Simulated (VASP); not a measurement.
Wanted: the native input for a VASP 6.6.1 run.

* Task: single point
* Functional: r2SCAN
* Potentials or basis: VASP PAW PBE potentials, release 64 (Ti_sv)
* Cutoff: 520 eV
* k mesh: 5 × 5 × 1
* Occupations: gaussian, width 0.1 eV
* Spin: no spin polarisation
* Dipole correction: yes
* Further INCAR settings: ALGO = Normal; EDIFF = 1e-07; NBANDS = 51

The system is Ti, a slab with vacuum.

```
CELL_PARAMETERS angstrom
3.25179 0.00000 0.00000
0.00000 3.25179 0.00000
0.00000 0.00000 24.75537
ATOMIC_POSITIONS crystal
Ti 0.50000 0.50000 0.30296
Ti 0.00000 0.00000 0.36864
Ti 0.50000 0.50000 0.43432
Ti 0.00000 0.00000 0.50000
Ti 0.50000 0.50000 0.56568
Ti 0.00000 0.00000 0.63136
Ti 0.50000 0.50000 0.69704
```

The input as run:

POSCAR

```
Ti
1.0
    3.2517897444      0.0000000000      0.0000000000
    0.0000000000      3.2517897444      0.0000000000
    0.0000000000      0.0000000000     24.7553692333
Ti
7
Direct
    0.5000000000      0.5000000000      0.3029645783
    0.0000000000      0.0000000000      0.3686430522
    0.5000000000      0.5000000000      0.4343215261
    0.0000000000      0.0000000000      0.5000000000
    0.5000000000      0.5000000000      0.5656784739
    0.0000000000      0.0000000000      0.6313569478
    0.5000000000      0.5000000000      0.6970354217
```

INCAR.step1

```
PREC = Accurate
ENCUT = 520
ISMEAR = 0
SIGMA = 0.1
LREAL = False
LASPH = True
NELM = 60
LDIPOL = True
IDIPOL = 3
DIPOL = 0.5 0.5 0.500
NBANDS = 51
GGA = PE
ALGO = Normal
EDIFF = 1E-4
LWAVE = True
LCHARG = False
```

INCAR.step2

```
PREC = Accurate
ENCUT = 520
EDIFF = 1E-7
ISMEAR = 0
SIGMA = 0.1
LREAL = False
LASPH = True
NELM = 60
ALGO = Normal
ISIF = 2
LWAVE = False
LCHARG = False
LDIPOL = True
IDIPOL = 3
DIPOL = 0.5 0.5 0.500
METAGGA = R2SCAN
LMIXTAU = True
NBANDS = 51
ISTART = 1
```

KPOINTS

```
Automatic mesh
0
Gamma
  5 5 1
```

Potentials or basis: VASP PAW PBE potentials, release 64 (Ti_sv).

The run is started by

```bash
$ cat potpaw_PBE.64/Ti_sv/POTCAR > POTCAR
$ cp INCAR.step1 INCAR
$ mpirun -np 1 vasp_std > vasp.out
$ cp INCAR.step2 INCAR
$ mpirun -np 1 vasp_std > vasp.out
```

It gave:

- Largest force: 0.498 eV/Å
- Band gap on the k mesh: zero (bands 42 and 43 overlap by 1.30 eV)

Caveat: the k points lie up to 0.39 Å⁻¹ apart, too coarse for converged energies and pressures of a metal; the PAW data sets were made with another functional, which shifts forces and pressure a little.

Wall time 35 min on 1 thread of Intel Xeon 8259CL, with other jobs on the host, peak memory 0.4 GiB.
